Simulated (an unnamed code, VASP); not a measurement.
# Two plane-wave programs on Ge

Contents of POSCAR:

```
Ge
1.0
   -2.4972550274      2.4972550274      1.4183738328
    2.4972550274     -2.4972550274      1.4183738328
    2.4972550274      2.4972550274     -1.4183738328
Ge
2
Direct
    0.2500000000      0.7500000000      0.5000000000
    0.5000000000      0.5000000000      0.0000000000
```

The input INCAR.step1:

```
PREC = Accurate
ENCUT = 520
ISMEAR = 0
SIGMA = 0.15
LREAL = F
LASPH = T
NELM = 100
NBANDS = 21
GGA = PE
ALGO = Normal
EDIFF = 1E-4
LWAVE = T
LCHARG = F
```

The input INCAR.step2:

```
PREC = Accurate
ENCUT = 520
EDIFF = 1E-7
ISMEAR = 0
SIGMA = 0.15
LREAL = F
LASPH = T
NELM = 100
ALGO = Normal
ISIF = 2
LWAVE = F
LCHARG = F
METAGGA = R2SCAN
LMIXTAU = T
NBANDS = 21
ISTART = 1
```

Contents of KPOINTS:

```
Automatic mesh
0
Gamma
  20 20 20
```

Input for the unnamed code:

```yaml
crystal:
  lattice:
    - [-2.4972550274, 2.4972550274, 1.4183738328]
    - [2.4972550274, -2.4972550274, 1.4183738328]
    - [2.4972550274, 2.4972550274, -1.4183738328]
  atoms:
    - { symbol: Ge, position: [0.25, 0.75, 0.5] }
    - { symbol: Ge, position: [0.5, 0.5, 0.0] }
basis:
  ecutwfc: 500
kpoints:
  mp_grid: { grid: [20, 20, 20] }
hamiltonian:
  xc: r2scan
scf:
  occupations: { method: gaussian, width: 0.15 }
output:
  forces: true
  stress: true
  eigenvalues: true
  write_density: true
  write_potential: true
  elf: true
  volumetric_format: npy
```

Change from the starting cell: strain -0.030 along x and y, +0.015 along z, atoms carried along.

Alike in both runs: task single point; functional r2SCAN; k mesh 20 × 20 × 20; occupations gaussian, width 0.15 eV; no spin polarisation.

```csv
,VASP,unnamed code
version,VASP 6.6.1,unnamed code
potentials or method,"VASP PAW PBE potentials, release 64 (Ge_d)","scalar-relativistic, plane waves, PAW"
plane-wave cutoff (eV),520,500
valence electrons in the cell,28,28
```

The unnamed code gave:

```
gap on the k mesh at the Fermi level (eV)                     : none
pressure (GPa)                                                : 4.9
traceless stress, the component that is largest in VASP (GPa) : -1.42
```

Estimate VASP's values.

gap on the k mesh at the Fermi level (eV): none; pressure (GPa): 4.8; traceless stress, the component that is largest in VASP (GPa): -1.45.

VASP's potentials were made for PBE, not for r2SCAN. A gap of «none» marks a metal or a gap that the smearing closes.

Run times:

|  | unnamed code | VASP |
| --- | --- | --- |
| wall time | 63 s | not given |
| run on | 1 thread | 1 core |
| processor | Arm Neoverse V1 | Intel Xeon 6975P-C (Granite Rapids) |
| launch command | `dft run input.yaml --threads 1 --pin off --max-ram 2560MiB --backend cpu --events-out ev --progress --plain --runs-dir out` | `mpirun -np 1 vasp_std > vasp.out` |

Each time is that of a single run on a host shared with other jobs, which can slow it. A time includes anything else that the run computed. The unnamed code was a development build.
